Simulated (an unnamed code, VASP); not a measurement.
# One calculation of CuO, two programs

```
CELL_PARAMETERS angstrom
2.84058 0.00000 0.00000
0.03854 2.84037 0.00000
0.01726 0.01701 5.10638
ATOMIC_POSITIONS crystal
Cu 0.00000 0.50000 0.00000
Cu 0.50000 0.00000 0.50000
O 0.99842 0.00167 0.74989
O 0.00158 0.99833 0.25011
```

Alike in both runs: task single point; functional PBE; k mesh 9 × 9 × 5; occupations fermi-dirac, width 0.05 eV; no spin polarisation.

|  | VASP | unnamed code |
| --- | --- | --- |
| version | VASP 6.6.1 | unnamed code |
| potentials or method | VASP PAW PBE potentials, release 64 (Cu_sv_GW, O_h) | unnamed-code PAW |
| plane-wave cutoff (eV) | 1340 | 420 |
| valence electrons in the cell | 50 | 50 |

```csv
,VASP,unnamed code,unnamed code less VASP
gap on the k mesh at the Fermi level (eV),none,none,-
pressure (GPa),13.7,13.8,+0.17
"traceless stress, the component that is largest in VASP (GPa)",0.85,0.79,-0.061
rms of the force components (eV/Å),0.005,0.005,-0.0002
```

Atom by atom the forces differ by 0.000 eV/Å (rms over components). A gap of «none» marks a metal or a gap that the smearing closes. The functional is the same, so the differences come from potentials, cutoffs and numerics.

Time and hardware:

|  | VASP | unnamed code |
| --- | --- | --- |
| wall time | not given | 13 s |
| run on | 1 core | 2 threads |
| processor | Intel Xeon Platinum 8488C (Sapphire Rapids) | AMD EPYC (Zen 3) |
| launch command | `mpirun -np 1 vasp_std > vasp.out` | `dft run input.yaml --threads 2 --pin off --max-ram 5632MiB --backend cpu --events-out ev --progress --plain --runs-dir out` |

Each run was timed once on a shared host, so it is rough. A time includes anything else that the run computed. The unnamed code was a development build.
